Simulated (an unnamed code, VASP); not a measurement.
# Sn in VASP and in the unnamed code

INCAR

```
SYSTEM = Sn
PREC     = Accurate       ! precision mode
ENCUT    = 520            ! plane-wave cutoff, eV
EDIFF    = 1E-6           ! SCF threshold, eV
ISMEAR   = -1             ! smearing method
SIGMA    = 0.1            ! smearing width, eV
LREAL    = .False.        ! projectors in reciprocal space
LASPH    = .True.         ! aspherical terms in the spheres
NELM     = 60             ! most SCF steps
ALGO     = Normal         ! electronic algorithm
ISIF     = 2              ! what is computed and relaxed
LWAVE    = .False.        ! write WAVECAR
LCHARG   = .False.        ! write CHGCAR
GGA      = CA             ! functional
NBANDS   = 13             ! bands
```

Contents of KPOINTS:

```
regular mesh
0
Gamma
  13 13 13
  0 0 0
```

The input POSCAR:

```
Sn
1.0
   -1.9003258320      1.9003258320      1.9003258320
    1.9003258320     -1.9003258320      1.9003258320
    1.9003258320      1.9003258320     -1.9003258320
Sn
1
Direct
    0.0000000000      0.0000000000      0.0000000000
```

Input for the unnamed code:

```yaml
crystal:
  lattice:
    - [-1.900325832, 1.900325832, 1.900325832]
    - [1.900325832, -1.900325832, 1.900325832]
    - [1.900325832, 1.900325832, -1.900325832]
  atoms:
    - { symbol: Sn, position: [0.0, 0.0, 0.0] }
hamiltonian:
  xc: lda
  pseudopotentials:
    kind: paw
    paw:
      Sn: "pseudopotentials/Sn.paw"
basis:
  ecutwfc: 420
  fft_grid_basis: typed
kpoints:
  mp_grid: { grid: [13, 13, 13], shift: [0, 0, 0] }
magnetization:
  spin_polarized: false
scf:
  occupations: { method: fermi_dirac, width: 0.1 }
  lower_state_search: "off"
output:
  stress: true
```

Alike in both runs: task single point; functional LDA; k mesh 13 × 13 × 13; occupations fermi-dirac, width 0.1 eV; no spin polarisation.

|  | VASP | unnamed code |
| --- | --- | --- |
| version | VASP 6.6.1 | unnamed code |
| potentials or method | VASP PAW LDA potentials, release 64 (Sn_d), cutoff 520 eV | plane waves (420 eV) with PAW, scalar-relativistic |
| valence electrons in the cell | 14 | 14 |

|  | VASP | unnamed code | unnamed code less VASP |
| --- | --- | --- | --- |
| pressure (GPa) | -3.6 | -3.6 | +0.03 |

LDA's correlation is that of Perdew and Zunger in VASP and of Perdew and Wang (1992) in the unnamed code.

Cost of the runs:

- unnamed code: 0.74 s of wall time on 2 threads of an Arm Neoverse V2.

Each run was timed once on a shared host, so it is rough. A time includes anything else that the run computed. The unnamed code was a development build. These times show the scale of the cost.
